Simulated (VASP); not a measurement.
**NiO: single point with PBE+U**

Crystal: NiO.

```xyz
4
Lattice="4.1800 2.0900 2.0900 2.0900 4.1800 2.0900 2.0900 2.0900 4.1800" Properties=species:S:1:pos:R:3 pbc="T T T"
Ni    2.0900    2.0900    2.0900
Ni    6.2700    6.2700    6.2700
O     0.0000    0.0000    0.0000
O     4.1800    4.1800    4.1800
```

| Item | Value |
| --- | --- |
| Program | VASP 6.6.1 |
| Task | single point |
| Functional | PBE |
| Potentials or basis | VASP PAW PBE potentials, release 64 (Ni_sv_GW, O) |
| Cutoff | 700 eV |
| k mesh | 8 × 8 × 8 |
| Occupations | gaussian, width 0.05 eV |
| Spin | collinear spin, ferromagnetic start |
| Starting moments | [2.0, 2.0, 0.0, 0.0] μB |
| Hubbard terms | Ni d U = 5.8 eV |
| Dipole correction | no |
| Further INCAR settings | ALGO = Normal; EDIFF = 1e-06; NBANDS = 36 |

* Pressure: 9.9 GPa
* Band gap on the k mesh: 2.28 eV
* Net moment: 4.00 μB per cell
* Site moments: Ni +1.78; O +0.18 μB
* Valence electrons inside the program's atomic spheres: Ni 16.12; O 5.04

Levels at points of the mesh, in eV from the valence-band top:
Spin up:
| k point | band 24 | band 25 | band 26 | band 27 | band 28 | band 29 |
| --- | --- | --- | --- | --- | --- | --- |
| (0.00, 0.00, 0.00) | -1.82 | 0.00 | 0.00 | 2.28 | 6.27 | 10.80 |
| (0.50, 0.00, 0.00) | -1.91 | -1.37 | -1.37 | 8.15 | 8.15 | 10.38 |
| (0.50, 0.50, 0.00) | -2.87 | 0.00 | 0.00 | 6.27 | 6.64 | 10.80 |
| (0.50, 0.50, 0.50) | -0.80 | -0.80 | -0.80 | 5.08 | 5.08 | 12.62 |
Spin down:
```csv
k point,band 19,band 20,band 21,band 22,band 23,band 24,band 25,band 26
"(0.00, 0.00, 0.00)",-1.90,-1.47,-1.47,-1.47,2.49,2.49,2.63,4.93
"(0.50, 0.00, 0.00)",-2.14,-2.14,-2.09,-2.09,3.89,3.89,3.89,3.89
"(0.50, 0.50, 0.00)",-2.54,-2.01,-2.01,-1.90,3.00,3.48,4.93,4.93
"(0.50, 0.50, 0.50)",-1.98,-1.98,-1.98,-1.98,3.79,3.79,3.79,3.79
```

Eigenvalues of the final occupation matrices:
```csv
site,spin,trace,eigenvalues
site 1 d,1,4.75,0.94 0.94 0.94 0.97 0.97
site 1 d,2,2.99,0.10 0.10 0.93 0.93 0.93
site 2 d,1,4.75,0.94 0.94 0.94 0.97 0.97
site 2 d,2,2.99,0.10 0.10 0.93 0.93 0.93
```

Run time: 15 min on 1 thread of Intel(R) Xeon(R) Platinum 8259CL CPU @ 2.50GHz (Skylake/Cascade Lake), with other jobs on the host, peak memory 0.55 GiB.

Caveat: the cell stands under pressure. The state reached can hang on the start; a lower one may exist.
